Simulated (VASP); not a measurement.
# Ag (P6_3/mmc) in VASP: a series of runs, part 3 of 3

VASP 6.6.1.

## Step 5: Single point, PBEsol (strain -0.040 along x and y, -0.080 along z)

File INCAR:

```
SYSTEM = Ag
PREC = Accurate ; ENCUT = 520
EDIFF = 1E-6 ; ISMEAR = 0
SIGMA = 0.15 ; LREAL = .FALSE.
LASPH = .TRUE. ; NELM = 80
ALGO = Fast ; ISIF = 2
LWAVE = .FALSE. ; LCHARG = .FALSE.
GGA = PS ; NBANDS = 18
```

File KPOINTS:

```
Automatic mesh
0
G
  24 24 14
  0 0 0
```

File POSCAR:

```
Ag
1.0
    2.7523801617      0.0000000000      0.0000000000
   -1.3761900808      2.3836311409      0.0000000000
    0.0000000000      0.0000000000      4.3154577346
Ag
2
Direct
    0.3333333333      0.6666666667      0.2500000000
    0.6666666667      0.3333333333      0.7500000000
```

Potentials or basis: VASP PAW PBE potentials, release 64 (Ag).

Launch:

```
$ cat potpaw_PBE.64/Ag/POTCAR > POTCAR
$ mpirun -np 1 vasp_std > vasp.out
```

OUTCAR:

```text
SYSTEM = Ag
   PREC = Accurate
   ENCUT = 520
   EDIFF = 1E-6
   ISMEAR = 0
   LREAL = .FALSE.
   LASPH = .TRUE.
   NELM = 80
   ISIF = 2
   GGA = PS

 ion  position               nearest neighbor table
   1  0.333  0.667  0.250-   2 2.68   2 2.68   2 2.68   2 2.68   2 2.68   2 2.68
   2  0.667  0.333  0.750-   1 2.68   1 2.68   1 2.68   1 2.68   1 2.68   1 2.68

  LATTYP: Found a hexagonal cell.
 ALAT       =     2.7523801617
 C/A-ratio  =     1.5679003194

  Lattice vectors:

 A1 = (   2.7523801617,   0.0000000000,   0.0000000000)
 A2 = (  -1.3761900808,   2.3836311409,   0.0000000000)
 A3 = (   0.0000000000,   0.0000000000,   4.3154577346)

Analysis of symmetry for initial positions (statically):
=====================================================================
 Subroutine PRICEL returns:
 Original cell was already a primitive cell.

 Routine SETGRP: Setting up the symmetry group for a
 hexagonal supercell.

 Subroutine GETGRP returns: Found 24 space group operations
 (whereof 12 operations were pure point group operations)
 out of a pool of 24 trial point group operations.

The static configuration has the point symmetry D_3d.
 The point group associated with its full space group is D_6h.

Analysis of symmetry for dynamics (positions and initial velocities):
=====================================================================
 Subroutine PRICEL returns:
 Original cell was already a primitive cell.

 Routine SETGRP: Setting up the symmetry group for a
 hexagonal supercell.

 Subroutine GETGRP returns: Found 24 space group operations
 (whereof 12 operations were pure point group operations)
 out of a pool of 24 trial point group operations.

The dynamic configuration has the point symmetry D_3d.
 The point group associated with its full space group is D_6h.

 Subroutine INISYM returns: Found 24 space group operations
 (whereof 12 operations are pure point group operations),
 and found     1 'primitive' translations

----------------------------------------------------------------------------------------

                                     Primitive cell

  volume of cell :      28.3122

  direct lattice vectors                    reciprocal lattice vectors
     2.752380162  0.000000000  0.000000000     0.363321904  0.209763999  0.000000000
    -1.376190081  2.383631141  0.000000000     0.000000000  0.419527998  0.000000000
     0.000000000  0.000000000  4.315457735     0.000000000  0.000000000  0.231725129

  length of vectors
     2.752380162  2.752380162  4.315457735     0.419527998  0.419527998  0.231725129

  position of ions in fractional coordinates (direct lattice)
     0.333333333  0.666666667  0.250000000
     0.666666667  0.333333333  0.750000000

  ion indices of the primitive-cell ions
   primitive index   ion index
                 1           1
                 2           2

----------------------------------------------------------------------------------------

 KPOINTS: Automatic mesh

Automatic generation of k-mesh.
 Grid dimensions read from file:
 generate k-points for:   24   24   14

 Generating k-lattice:

  Cartesian coordinates                     Fractional coordinates (reciprocal lattice)
     0.015138413  0.008740167  0.000000000     0.041666667  0.000000000  0.000000000
     0.000000000  0.017480333  0.000000000     0.000000000  0.041666667  0.000000000
     0.000000000  0.000000000  0.016551795     0.000000000  0.000000000  0.071428571

  Length of vectors
     0.017480333  0.017480333  0.016551795

  Shift w.r.t. Gamma in fractional coordinates (k-lattice)
     0.000000000  0.000000000  0.000000000

 Subroutine IBZKPT returns following result:
 ===========================================

 Found    488 irreducible k-points:

 Following reciprocal coordinates:
            Coordinates               Weight
  0.000000  0.000000  0.000000      1.000000
  0.041667  0.000000  0.000000      6.000000
  0.083333 -0.000000  0.000000      6.000000
  0.125000 -0.000000  0.000000      6.000000
  0.166667 -0.000000  0.000000      6.000000
  0.208333 -0.000000  0.000000      6.000000
[... 16 lines left out ...]
  0.416667  0.041667  0.000000     12.000000
  0.458333  0.041667  0.000000     12.000000
 [... further k-points ...]
   k-points           NKPTS =    488   k-points in BZ     NKDIM =    488   number of bands    NBANDS=     18
   number of dos      NEDOS =    301   number of ions     NIONS =      2
   total plane-waves  NPLWV =  12800
   dimension x,y,z NGX =    20 NGY =   20 NGZ =   32
   dimension x,y,z NGXF=    40 NGYF=   40 NGZF=   64
   ions per type =               2
   NGX,Y,Z   is equivalent  to a cutoff of  12.08, 12.08, 12.33 a.u.
   NGXF,Y,Z  is equivalent  to a cutoff of  24.16, 24.16, 24.65 a.u.
 SYSTEM =  Ag
   PREC   = accura    normal or accurate (medium, high low for compatibility)
   ISTART =      0    job   : 0-new  1-cont  2-samecut
   ICHARG =      2    charge: 1-file 2-atom 10-const
   ISPIN  =      1    spin polarized calculation?
   LNONCOLLINEAR =      F non collinear calculations
   LSORBIT =      F    spin-orbit coupling
   LASPH  =      T    aspherical Exc in radial PAW
   ENCUT  =  520.0 eV  38.22 Ry    6.18 a.u.   5.12  5.12  8.02*2*pi/ulx,y,z
   NELM   =     80;   NELMIN=  2; NELMDL= -5     # of ELM steps
   EDIFF  = 0.1E-05   stopping-criterion for ELM
   LREAL  =      F    real-space projection
   EDIFFG = 0.1E-04   stopping-criterion for IOM
   NSW    =      0    number of steps for IOM
   IBRION =     -1    ionic relax: 0-MD 1-quasi-New 2-CG
   NFREE  =      0    steps in history (QN), initial steepest desc. (CG)
   ISIF   =      2    stress and relaxation
   ISYM   =      2    0-nonsym 1-usesym 2-fastsym
   POTIM  = 0.5000    time-step for ionic-motion
   TEBEG  =    0.0;   TEEND  =   0.0 temperature during run
   PSTRESS=    0.0 pullay stress
   NELECT =      22.0000    total number of electrons
   NUPDOWN=      -1.0000    fix difference up-down
   EMIN   =  10.00;   EMAX   =-10.00  energy-range for DOS
   EFERMI =   0.00;   METHOD = LEGACY
   ISMEAR =     0;   SIGMA  =   0.15  broadening in eV -4-tet -1-fermi 0-gaus
   EFERMI_NEDOS =   21; number of points for ismear=-14 and -15
   IALGO  =     68    algorithm
   IMIX   =      4    mixing-type and parameters
     AMIX     =   0.40;   BMIX     =  1.00
     AMIX_MAG =   1.60;   BMIX_MAG =  1.00
  volume/ion in A,a.u.               =      14.16        95.53
  Fermi-wavevector in a.u.,A,eV,Ry     =   1.505073  2.844176 30.820532  2.265245
  Thomas-Fermi vector in A             =   2.615970
   LORBIT       =      0    0 simple, 1 ext, 2 COOP (PROOUT), +10 PAW based schemes
   GGA     = PS    functional components
   LHFCALC =     F    Hartree Fock is set to
   AEXX    =    0.0000 exact exchange contribution
   IVDW    =     0    specifies the selected vdW correction
   LEPSILON=     F    determine dielectric tensor
   LRPA    =     F    only Hartree local field effects (RPA)
 non-spin polarized calculation
 RMM-DIIS sequential band-by-band and
 Gauss-broadening in eV      SIGMA  =   0.15
  energy-cutoff  :      520.00
  volume of cell :       28.31
 maximum number of plane-waves:       780
   NGX = 11   NGY = 11   NGZ = 17

 number of electron      21.9999994 magnetization

 Free energy of the ion-electron system (eV)
  ---------------------------------------------------
  ext. energy  EPLUGINS =         0.00000000
  ---------------------------------------------------
  free energy    TOTEN  =        -6.18467253 eV

  energy without entropy =       -6.18005570  energy(sigma->0) =       -6.18236412

 E-fermi :  11.1676     XC(G=0): -13.5560

 val. band max:       11.1526056974   @ k =   0.3750   0.1250   0.3571
 cond. band min:      11.1894508895   @ k =   0.3750   0.0833   0.5000
 fundamental gap:      0.0368451921
 Fermi energy:        11.1675755891

 k-point     1 :       0.0000    0.0000    0.0000
  band No.  band energies     occupation
      1       1.7894      2.00000
      2       3.3808      2.00000
      3       5.6560      2.00000
      4       5.6560      2.00000
      5       5.7776      2.00000
      6       6.0506      2.00000
[... 10 lines left out ...]
     17      30.9764      0.00000
     18      30.9764      0.00000
[... 463 lines left out ...]
 k-point    24 :       0.4583    0.0417    0.0000
  band No.  band energies     occupation
      1       3.4778      2.00000
      2       3.8904      2.00000
      3       3.9629      2.00000
      4       5.3293      2.00000
      5       6.0690      2.00000
      6       6.3605      2.00000
[... 10 lines left out ...]
     17      23.1875      0.00000
     18      27.5592      0.00000

 [... further k-points ...]
[... 5 lines left out ...]
  --------------------------------------------------------------------------------------
  -------------------------------------------------------------------------------------
  Total        4.8260383      4.8260383      6.6843944      0.0000000      0.0000000      0.0000000
  in kB      273.1033368    273.1033368    378.2668726      0.0000000      0.0000000      0.0000000
  external PRESSURE =     308.1578488 kB  Pullay stress =       0.0000000 kB

 VOLUME and BASIS-vectors are now :
 -----------------------------------------------------------------------------
  energy-cutoff  :      520.00
  volume of cell :       28.31
      direct lattice vectors                 reciprocal lattice vectors
     2.752380162  0.000000000  0.000000000     0.363321904  0.209763999  0.000000000
    -1.376190081  2.383631141  0.000000000     0.000000000  0.419527998  0.000000000
     0.000000000  0.000000000  4.315457735     0.000000000  0.000000000  0.231725129

 POSITION                                       TOTAL-FORCE (eV/Angst)
 -----------------------------------------------------------------------------------
     -0.00000      1.58909      1.07886         0.000000     -0.000000      0.000000
      1.37619      0.79454      3.23659        -0.000000      0.000000      0.000000
 -----------------------------------------------------------------------------------
    total drift:                               -0.000000      0.000000     -0.000000

  FREE ENERGIE OF THE ION-ELECTRON SYSTEM (eV)
  ---------------------------------------------------
  free  energy   TOTEN  =        -6.1846725312 eV

  energy  without entropy=       -6.1800557050  energy(sigma->0) =       -6.18236412
```

OSZICAR:

```text
N       E                     dE             d eps       ncg     rms          rms(c)
DAV:   1     0.129816850583E+03    0.12982E+03   -0.12016E+04 17584   0.126E+03
DAV:   2    -0.472757600623E+01   -0.13454E+03   -0.12843E+03 18218   0.283E+02
DAV:   3    -0.696515335978E+01   -0.22376E+01   -0.22303E+01 20006   0.409E+01
DAV:   4    -0.697164048957E+01   -0.64871E-02   -0.64867E-02 19498   0.215E+00
DAV:   5    -0.697168661865E+01   -0.46129E-04   -0.46128E-04 19390   0.191E-01    0.132E+01
RMM:   6    -0.624280902460E+01    0.72888E+00   -0.13289E+00 17601   0.965E+00    0.743E+00
RMM:   7    -0.619448464695E+01    0.48324E-01   -0.60619E-02 18497   0.237E+00    0.335E+00
RMM:   8    -0.618465080777E+01    0.98338E-02   -0.80946E-03 18780   0.841E-01    0.325E-01
RMM:   9    -0.618468037698E+01   -0.29569E-04   -0.72070E-04 20463   0.232E-01    0.140E-01
RMM:  10    -0.618467792658E+01    0.24504E-05   -0.12427E-04 20048   0.882E-02    0.111E-01
RMM:  11    -0.618467461734E+01    0.33092E-05   -0.32029E-05 19562   0.343E-02    0.283E-02
RMM:  12    -0.618467263485E+01    0.19825E-05   -0.19051E-05 19341   0.349E-02    0.819E-03
RMM:  13    -0.618467253121E+01    0.10364E-06   -0.25029E-06 13990   0.979E-03
   1 F= -.61846725E+01 E0= -.61823641E+01  d E =-.461683E-02
```

It took 2.8 min on 1 thread of Intel Xeon Platinum 8259CL at 2.50GHz (Skylake/Cascade Lake), shared host; peak memory 0.3 GiB.

Results:

```yaml
Free_energy: -6.1847 eV
Pressure: 30.8 GPa
Band_gap_on_the_k_mesh: zero (bands 11 and 12 overlap by 8.06 eV)
```

Caveat: the cell differs from its parent crystal (strain -0.040 along x and y, -0.080 along z); the stress differs along the axes, from 27 to 38 GPa; the PAW data sets were made with another functional, which shifts forces and pressure a little.

## Step 6: Single point, PBEsol (strain -0.080 along x and y, +0.040 along z)

File INCAR:

```
PREC = Accurate
ENCUT = 520
EDIFF = 1E-6
ISMEAR = 0
SIGMA = 0.15
LREAL = False
LASPH = True
NELM = 80
ALGO = Fast
ISIF = 2
LWAVE = False
LCHARG = True
GGA = PS
LELF = True
LVHAR = True
NBANDS = 18
```

File KPOINTS:

```
regular mesh
0
Gamma
  24 24 14
```

File POSCAR:

```
Ag
1.0
    2.6376976549      0.0000000000      0.0000000000
   -1.3188488275      2.2843131767      0.0000000000
    0.0000000000      0.0000000000      4.8783435261
Ag
2
Direct
    0.3333333333      0.6666666667      0.2500000000
    0.6666666667      0.3333333333      0.7500000000
```

Potentials or basis: VASP PAW PBE potentials, release 64 (Ag).

Launch:

```
$ cat potpaw_PBE.64/Ag/POTCAR > POTCAR
$ mpirun -np 1 vasp_std > vasp.out
```

Wall time 3.3 min (1 thread of Intel Xeon Platinum 8259CL at 2.50GHz (Skylake/Cascade Lake), shared host); peak memory 0.31 GiB.

The run converged. Its results:

- Free energy: -6.1952 eV
- Pressure: 24.6 GPa
- Band gap on the k mesh: zero (bands 11 and 12 overlap by 8.71 eV)

Stress tensor (GPa, compression positive):
```
33.27  0.00  0.00
 0.00 33.27  0.00
 0.00  0.00  7.13
```

Levels at points of the mesh, in eV from the Fermi level:
```csv
k point,band 7,band 8,band 9,band 10,band 11,band 12,band 13,band 14,band 15,band 16
"(0.00, 0.00, 0.00)",-5.30,-4.10,-4.10,-3.30,-3.30,-1.96,2.59,15.34,16.77,18.60
"(0.50, 0.00, 0.00)",-4.14,-3.32,-2.74,-2.65,0.28,2.25,7.05,7.06,10.11,10.66
"(0.00, 0.00, 0.50)",-5.45,-5.45,-3.63,-3.63,-3.63,-3.63,9.41,9.41,17.17,17.17
"(0.50, 0.00, 0.50)",-3.49,-3.49,-2.69,-2.69,0.59,0.59,5.81,5.81,13.20,13.20
```

Caveat: the cell differs from its parent crystal (strain -0.080 along x and y, +0.040 along z); the stress differs along the axes, from 7 to 33 GPa; the PAW data sets were made with another functional, which shifts forces and pressure a little.

## Step 7: The runs side by side

```tsv
cell	gap on the mesh (eV)	pressure (GPa)
a = 2.638, b = 2.638, c = 4.315 Å, angles 90.0, 90.0, 120.0°, 2 atoms	none	58.7
a = 2.638, b = 2.638, c = 4.503 Å, angles 90.0, 90.0, 120.0°, 2 atoms	none	43.7
a = 2.638, b = 2.638, c = 4.691 Å, angles 90.0, 90.0, 120.0°, 2 atoms	none	32.6
a = 2.752, b = 2.752, c = 4.315 Å, angles 90.0, 90.0, 120.0°, 2 atoms	none	30.8
a = 2.638, b = 2.638, c = 4.878 Å, angles 90.0, 90.0, 120.0°, 2 atoms	none	24.6
```

Alike in all rows: task single point; level PBEsol; potentials or basis VASP PAW PBE potentials, release 64 (Ag); no spin polarisation; k mesh 24 × 24 × 14; cutoff (eV) 520; smearing gaussian 0.15 eV.

Caveats: the PAW data sets were made with another functional, which shifts forces and pressure a little; the cell stands under pressure (at least some runs); the stress differs along the axes, from 36 to 48 GPa (at least some runs); the stress differs along the axes, from 19 to 39 GPa (at least some runs); the stress differs along the axes, from 27 to 38 GPa (at least some runs); the stress differs along the axes, from 7 to 33 GPa (at least some runs).

Absolute energies hang on the potentials; compare differences alone.

The gap in the log of VASP goes by the Fermi energy; the results here count the filled bands.